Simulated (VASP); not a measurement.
# RaTe (P6_3/mmc) in VASP: notebook

Runs on RaTe. Level: PBE. Tasks: single point, relaxation of shape and atoms at fixed volume.

Everything below comes from runs of VASP 6.6.1. Logs are shortened: lines on timing, memory, paths and dates and some standing lists are left out, and cuts for length are marked.

## 1. The cell of the first run

Symmetry: P6_3/mmc, No. 194, hexagonal system. Conventional cell: a = 5.034 Å, b = 5.034 Å, c = 8.822 Å, α = 90.00°, β = 90.00°, γ = 120.00°. Within 4.8 Å of Ra (site symmetry -3m) lie 6 Te at 3.65 Å and 2 Ra at 4.41 Å. Within 4.8 Å of Te (site symmetry -6m2) lie 6 Ra at 3.65 Å.

## 2. Single point, PBE

Contents of INCAR:

```
PREC = Accurate
ENCUT = 520
EDIFF = 1E-7
ISMEAR = 0
SIGMA = 0.05
LREAL = F
LASPH = T
NELM = 100
ALGO = Normal
ISIF = 2
LWAVE = F
LCHARG = T
GGA = PE
LELF = T
LVHAR = T
NBANDS = 24
```

Contents of KPOINTS:

```
regular mesh
0
Gamma
  6 6 4
```

Contents of POSCAR:

```
RaTe
1.0
    5.0337049306      0.0000000000      0.0000000000
   -2.5168524653      4.3593163450      0.0000000000
    0.0000000000      0.0000000000      8.8215039049
Ra Te
2 2
Direct
    0.0000000000      0.0000000000      0.0000000000
    0.0000000000      0.0000000000      0.5000000000
    0.3333333333      0.6666666667      0.2500000000
    0.6666666667      0.3333333333      0.7500000000
```

Potentials or basis: VASP PAW PBE potentials, release 64 (Ra_sv, Te).

Launch:

```
$ cat potpaw_PBE.64/Ra_sv/POTCAR potpaw_PBE.64/Te/POTCAR > POTCAR
$ mpirun -np 1 vasp_std > vasp.out
```

OUTCAR:

```text
PREC = Accurate
   ENCUT = 520
   EDIFF = 1E-7
   ISMEAR = 0
   LREAL = F
   LASPH = T
   NELM = 100
   ISIF = 2
   GGA = PE

 ion  position               nearest neighbor table
   1  0.000  0.000  0.000-   3 3.65   4 3.65   3 3.65   4 3.65   4 3.65   3 3.65
   2  0.000  0.000  0.500-   3 3.65   4 3.65   3 3.65   4 3.65   4 3.65   3 3.65
   3  0.333  0.667  0.250-   1 3.65   2 3.65   1 3.65   2 3.65   1 3.65   2 3.65
   4  0.667  0.333  0.750-   1 3.65   2 3.65   1 3.65   2 3.65   1 3.65   2 3.65

  LATTYP: Found a hexagonal cell.
 ALAT       =     5.0337049306
 C/A-ratio  =     1.7524872885

  Lattice vectors:

 A1 = (   5.0337049306,   0.0000000000,   0.0000000000)
 A2 = (  -2.5168524653,   4.3593163450,   0.0000000000)
 A3 = (   0.0000000000,   0.0000000000,   8.8215039049)

Analysis of symmetry for initial positions (statically):
=====================================================================
 Subroutine PRICEL returns:
 Original cell was already a primitive cell.

 Routine SETGRP: Setting up the symmetry group for a
 hexagonal supercell.

 Subroutine GETGRP returns: Found 24 space group operations
 (whereof 12 operations were pure point group operations)
 out of a pool of 24 trial point group operations.

The static configuration has the point symmetry D_3d.
 The point group associated with its full space group is D_6h.

Analysis of symmetry for dynamics (positions and initial velocities):
=====================================================================
 Subroutine PRICEL returns:
 Original cell was already a primitive cell.

 Routine SETGRP: Setting up the symmetry group for a
 hexagonal supercell.

 Subroutine GETGRP returns: Found 24 space group operations
 (whereof 12 operations were pure point group operations)
 out of a pool of 24 trial point group operations.

The dynamic configuration has the point symmetry D_3d.
 The point group associated with its full space group is D_6h.

 Subroutine INISYM returns: Found 24 space group operations
 (whereof 12 operations are pure point group operations),
 and found     1 'primitive' translations

----------------------------------------------------------------------------------------

                                     Primitive cell

  volume of cell :     193.5748

  direct lattice vectors                    reciprocal lattice vectors
     5.033704931  0.000000000  0.000000000     0.198660830  0.114696884  0.000000000
    -2.516852465  4.359316345  0.000000000     0.000000000  0.229393767  0.000000000
     0.000000000  0.000000000  8.821503905     0.000000000  0.000000000  0.113359356

  length of vectors
     5.033704931  5.033704931  8.821503905     0.229393767  0.229393767  0.113359356

  position of ions in fractional coordinates (direct lattice)
     0.000000000  0.000000000  0.000000000
     0.000000000  0.000000000  0.500000000
     0.333333333  0.666666667  0.250000000
     0.666666667  0.333333333  0.750000000

  ion indices of the primitive-cell ions
   primitive index   ion index
                 1           1
                 2           2
                 3           3
                 4           4

----------------------------------------------------------------------------------------

 KPOINTS: regular mesh

Automatic generation of k-mesh.
 Grid dimensions read from file:
 generate k-points for:    6    6    4

 Generating k-lattice:

  Cartesian coordinates                     Fractional coordinates (reciprocal lattice)
     0.033110138  0.019116147  0.000000000     0.166666667  0.000000000  0.000000000
     0.000000000  0.038232295  0.000000000     0.000000000  0.166666667  0.000000000
     0.000000000  0.000000000  0.028339839     0.000000000  0.000000000  0.250000000

  Length of vectors
     0.038232295  0.038232295  0.028339839

  Shift w.r.t. Gamma in fractional coordinates (k-lattice)
     0.000000000  0.000000000  0.000000000

 Subroutine IBZKPT returns following result:
 ===========================================

 Found     21 irreducible k-points:

 Following reciprocal coordinates:
            Coordinates               Weight
  0.000000  0.000000  0.000000      1.000000
  0.166667 -0.000000  0.000000      6.000000
  0.333333  0.000000  0.000000      6.000000
  0.500000  0.000000  0.000000      3.000000
  0.166667  0.166667  0.000000      6.000000
  0.333333  0.166667  0.000000     12.000000
[... 13 lines left out ...]
  0.333333  0.166667  0.500000     12.000000
  0.333333  0.333333  0.500000      2.000000
   k-points           NKPTS =     21   k-points in BZ     NKDIM =     21   number of bands    NBANDS=     24
   number of dos      NEDOS =    301   number of ions     NIONS =      4
   total plane-waves  NPLWV = 112000
   dimension x,y,z NGX =    40 NGY =   40 NGZ =   70
   dimension x,y,z NGXF=    80 NGYF=   80 NGZF=  140
   ions per type =               2   2
   NGX,Y,Z   is equivalent  to a cutoff of  13.21, 13.21, 13.19 a.u.
   NGXF,Y,Z  is equivalent  to a cutoff of  26.42, 26.42, 26.38 a.u.
 SYSTEM =  unknown system
   PREC   = accura    normal or accurate (medium, high low for compatibility)
   ISTART =      0    job   : 0-new  1-cont  2-samecut
   ICHARG =      2    charge: 1-file 2-atom 10-const
   ISPIN  =      1    spin polarized calculation?
   LNONCOLLINEAR =      F non collinear calculations
   LSORBIT =      F    spin-orbit coupling
   LASPH  =      T    aspherical Exc in radial PAW
   ENCUT  =  520.0 eV  38.22 Ry    6.18 a.u.   9.36  9.36 16.40*2*pi/ulx,y,z
   NELM   =    100;   NELMIN=  2; NELMDL= -5     # of ELM steps
   EDIFF  = 0.1E-06   stopping-criterion for ELM
   LREAL  =      F    real-space projection
   EDIFFG = 0.1E-05   stopping-criterion for IOM
   NSW    =      0    number of steps for IOM
   IBRION =     -1    ionic relax: 0-MD 1-quasi-New 2-CG
   NFREE  =      0    steps in history (QN), initial steepest desc. (CG)
   ISIF   =      2    stress and relaxation
   ISYM   =      2    0-nonsym 1-usesym 2-fastsym
   POTIM  = 0.5000    time-step for ionic-motion
   TEBEG  =    0.0;   TEEND  =   0.0 temperature during run
   PSTRESS=    0.0 pullay stress
   NELECT =      32.0000    total number of electrons
   NUPDOWN=      -1.0000    fix difference up-down
   EMIN   =  10.00;   EMAX   =-10.00  energy-range for DOS
   EFERMI =   0.00;   METHOD = LEGACY
   ISMEAR =     0;   SIGMA  =   0.05  broadening in eV -4-tet -1-fermi 0-gaus
   EFERMI_NEDOS =   21; number of points for ismear=-14 and -15
   IALGO  =     38    algorithm
   IMIX   =      4    mixing-type and parameters
     AMIX     =   0.40;   BMIX     =  1.00
     AMIX_MAG =   1.60;   BMIX_MAG =  1.00
  volume/ion in A,a.u.               =      48.39       326.58
  Fermi-wavevector in a.u.,A,eV,Ry     =   0.898480  1.697882 10.983533  0.807267
  Thomas-Fermi vector in A             =   2.021195
   LORBIT       =      0    0 simple, 1 ext, 2 COOP (PROOUT), +10 PAW based schemes
   GGA     = PE    functional components
   LHFCALC =     F    Hartree Fock is set to
   AEXX    =    0.0000 exact exchange contribution
   IVDW    =     0    specifies the selected vdW correction
   LEPSILON=     F    determine dielectric tensor
   LRPA    =     F    only Hartree local field effects (RPA)
 non-spin polarized calculation
 Gauss-broadening in eV      SIGMA  =   0.05
  energy-cutoff  :      520.00
  volume of cell :      193.57
 maximum number of plane-waves:      5253
 NGX is ok and might be reduce to    40
   NGX = 19   NGY = 19   NGZ = 33

 number of electron      32.0000003 magnetization

 Free energy of the ion-electron system (eV)
  ---------------------------------------------------
  ext. energy  EPLUGINS =         0.00000000
  ---------------------------------------------------
  free energy    TOTEN  =       -15.43738748 eV

  energy without entropy =      -15.43738748  energy(sigma->0) =      -15.43738748

 E-fermi :   2.7977     XC(G=0):  -8.0420

 val. band max:        2.5362079793   @ k =   0.0000   0.0000   0.0000
 cond. band min:       4.5243352916   @ k =   0.5000   0.0000   0.0000
 fundamental gap:      1.9881273122
 Fermi energy:         2.7976617142

 k-point     1 :       0.0000    0.0000    0.0000
  band No.  band energies     occupation
      1     -26.5574      2.00000
      2     -26.5413      2.00000
      3      -8.9421      2.00000
      4      -8.2558      2.00000
      5      -8.2558      2.00000
      6      -8.1913      2.00000
[... 16 lines left out ...]
     23       6.7117      0.00000
     24       8.4380      0.00000

 k-point     2 :       0.1667   -0.0000    0.0000
  band No.  band energies     occupation
      1     -26.5560      2.00000
      2     -26.5400      2.00000
      3      -8.8753      2.00000
      4      -8.4147      2.00000
      5      -8.2718      2.00000
      6      -8.2515      2.00000
[... 16 lines left out ...]
     23       7.7218      0.00000
     24       7.8541      0.00000

 k-point     3 :       0.3333    0.0000    0.0000
  band No.  band energies     occupation
      1     -26.5531      2.00000
      2     -26.5374      2.00000
      3      -8.7632      2.00000
      4      -8.6118      2.00000
      5      -8.3667      2.00000
      6      -8.3034      2.00000
[... 16 lines left out ...]
     23       7.6701      0.00000
     24       8.0884      0.00000
[... 433 lines left out ...]
 k-point    20 :       0.3333    0.1667    0.5000
  band No.  band energies     occupation
      1     -26.5439      2.00000
      2     -26.5439      2.00000
      3      -8.5876      2.00000
      4      -8.5876      2.00000
      5      -8.3662      2.00000
      6      -8.3662      2.00000
[... 16 lines left out ...]
     23       8.2200      0.00000
     24       8.2200      0.00000

 k-point    21 :       0.3333    0.3333    0.5000
  band No.  band energies     occupation
      1     -26.5432      2.00000
      2     -26.5432      2.00000
      3      -8.5568      2.00000
      4      -8.5568      2.00000
      5      -8.3970      2.00000
      6      -8.3970      2.00000
[... 16 lines left out ...]
     23       7.8782      0.00000
     24       7.8871      0.00000

------------------------ aborting loop because EDIFF is reached ----------------------------------------

  FORCE on cell =-STRESS in cart. coord.  units (eV):
  Direction    XX          YY          ZZ          XY          YZ          ZX
  --------------------------------------------------------------------------------------
  -------------------------------------------------------------------------------------
  Total       -0.0328874     -0.0328874      0.0545064      0.0000000     -0.0000000      0.0000000
  in kB       -0.2722016     -0.2722016      0.4511376      0.0000000     -0.0000000      0.0000000
  external PRESSURE =      -0.0310886 kB  Pullay stress =       0.0000000 kB

 VOLUME and BASIS-vectors are now :
 -----------------------------------------------------------------------------
  energy-cutoff  :      520.00
  volume of cell :      193.57
      direct lattice vectors                 reciprocal lattice vectors
     5.033704931  0.000000000  0.000000000     0.198660830  0.114696884  0.000000000
    -2.516852465  4.359316345  0.000000000     0.000000000  0.229393767  0.000000000
     0.000000000  0.000000000  8.821503905     0.000000000  0.000000000  0.113359356

 POSITION                                       TOTAL-FORCE (eV/Angst)
 -----------------------------------------------------------------------------------
      0.00000      0.00000      0.00000         0.000000      0.000000      0.000000
      0.00000      0.00000      4.41075        -0.000000      0.000000      0.000000
     -0.00000      2.90621      2.20538        -0.000000      0.000000     -0.000000
      2.51685      1.45311      6.61613         0.000000      0.000000      0.000000
 -----------------------------------------------------------------------------------
    total drift:                                0.000000      0.000000     -0.000000

  FREE ENERGIE OF THE ION-ELECTRON SYSTEM (eV)
  ---------------------------------------------------
  free  energy   TOTEN  =       -15.4373874763 eV

  energy  without entropy=      -15.4373874763  energy(sigma->0) =      -15.43738748
```

Wall time 89 s (1 thread of AMD EPYC 9R45 (Zen 5), shared host); peak memory 0.36 GiB.

What came out:

```yaml
Free_energy: -15.4374 eV
Pressure: 0.0 GPa
Band_gap_on_the_k_mesh: 1.99 eV (least direct gap 2.04 eV)
```

Caveat: spin-orbit coupling is left out, which moves the levels of the heavy elements.

## 3. Single point, PBE

Contents of INCAR:

```
SYSTEM = RaTe
ALGO = Normal ; EDIFF = 1E-6
ENCUT = 520 ; GGA = PE
ISIF = 2 ; ISMEAR = 0
LASPH = .TRUE. ; LCHARG = .FALSE.
LREAL = .FALSE. ; LWAVE = .FALSE.
NBANDS = 24 ; NELM = 100
PREC = Accurate ; SIGMA = 0.05
```

Contents of KPOINTS:

```
k-points
0
G
  6 6 4
  0 0 0
```

Contents of POSCAR:

```
RaTe
1.0
    5.0355081143      0.0000000000      0.0000000000
   -2.5177540572      4.3608779480      0.0000000000
    0.0000000000      0.0000000000      8.8246639616
Ra Te
2 2
Direct
    0.0000000000      0.0000000000      0.0000000000
    0.0000000000      0.0000000000      0.5000000000
    0.3333333333      0.6666666667      0.2500000000
    0.6666666667      0.3333333333      0.7500000000
```

Potentials or basis: VASP PAW PBE potentials, release 64 (Ra_sv, Te).

Launch:

```
$ cat potpaw_PBE.64/Ra_sv/POTCAR potpaw_PBE.64/Te/POTCAR > POTCAR
$ mpirun -np 1 vasp_std > vasp.out
```

Wall time 80 s (1 thread of AMD EPYC 9R45 (Zen 5), shared host); peak memory 0.36 GiB.

The run converged. Its results:

| Property | Result |
| --- | --- |
| Free energy | -15.4374 eV |
| Pressure | 0.0 GPa |
| Band gap on the k mesh | 1.99 eV (least direct gap 2.04 eV) |

Levels at points of the mesh, in eV from the valence-band top:
| k point | band 12 | band 13 | band 14 | band 15 | band 16 | band 17 | band 18 | band 19 | band 20 | band 21 |
| --- | --- | --- | --- | --- | --- | --- | --- | --- | --- | --- |
| (0.00, 0.00, 0.00) | -0.79 | -0.79 | -0.19 | 0.00 | 0.00 | 2.04 | 2.30 | 3.49 | 3.49 | 3.60 |
| (0.50, 0.00, 0.00) | -1.25 | -0.90 | -0.72 | -0.49 | -0.22 | 1.99 | 3.20 | 4.68 | 4.72 | 5.09 |
| (0.00, 0.00, 0.50) | -1.39 | -0.44 | -0.44 | -0.44 | -0.44 | 3.26 | 3.26 | 3.98 | 3.98 | 4.00 |
| (0.50, 0.00, 0.50) | -1.48 | -0.77 | -0.77 | -0.58 | -0.58 | 2.83 | 2.83 | 4.04 | 4.04 | 5.53 |

Caveat: spin-orbit coupling is left out, which moves the levels of the heavy elements. A k mesh can miss the band edges.

(Part 1 of 2 ends here.)
